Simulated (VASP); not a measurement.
Set up this calculation in VASP 6.6.1, as the native input.

```
Task                   : single point
Functional             : PBE
Potentials or basis    : VASP PAW PBE potentials, release 64 (Al, Si)
Cutoff                 : 520 eV
k mesh                 : 3 × 4 × 1
Occupations            : gaussian, width 0.1 eV
Spin                   : no spin polarisation
Dipole correction      : no
Further INCAR settings : LREAL = Auto; ALGO = Normal; EDIFF = 1e-06; NBANDS = 40
```

The structure of Al16Si lies in POSCAR:

```
Al16Si
1.0
    8.1000000000      0.0000000000      0.0000000000
    0.0000000000      5.7275650000      0.0000000000
    0.0000000000      0.0000000000     17.2956740000
Al Si
16 1
Direct
    0.2500000000      0.2499999564      0.0578179260
    0.7500000000      0.2499999564      0.0578179260
    0.2500000000      0.7500000436      0.0578179260
    0.7500000000      0.7500000436      0.0578179260
    0.0027914815      0.0066124086      0.1355388058
    0.4971775309      0.0065153342      0.1355210557
   -0.0011262963      0.5025863521      0.1355918827
    0.5011559259      0.5024899761      0.1355413498
    0.2500435802      0.2661247843      0.2227440226
    0.7499106173      0.2557673287      0.2203279271
    0.2498481481      0.7548239086      0.2289471922
    0.7498417284      0.7556219790      0.2158718417
    0.0027418519      0.0289014616      0.3003048624
    0.4973109877      0.0276686515      0.3002541560
   -0.0139591358      0.5110807123      0.3047756913
    0.5135562963      0.5102279939      0.3047170639
    0.7503846914     -0.1783709133      0.3610664725
```

The input as run:

INCAR

```
PREC = Accurate
ENCUT = 520
EDIFF = 1E-6
ISMEAR = 0
SIGMA = 0.1
LREAL = Auto
LASPH = True
NELM = 60
ALGO = Normal
ISIF = 2
LWAVE = False
LCHARG = False
GGA = PE
NBANDS = 40
```

KPOINTS

```
regular mesh
0
Gamma
  3 4 1
```

Potentials or basis: VASP PAW PBE potentials, release 64 (Al, Si).

The run is started by

```bash
$ cat potpaw_PBE.64/Al/POTCAR potpaw_PBE.64/Si/POTCAR > POTCAR
$ mpirun -np 1 vasp_std > vasp.out
```

It gave:

The largest force is 0.423 eV/Å and the band gap on the k mesh is zero (bands 26 and 27 overlap by 0.75 eV).

Caveat: there is no dipole correction, which matters where the two faces differ.

Wall time 14 min on 1 thread of Intel(R) Xeon(R) Platinum 8175M CPU @ 2.50GHz (Skylake/Cascade Lake), with other jobs on the host, peak memory 0.79 GiB.
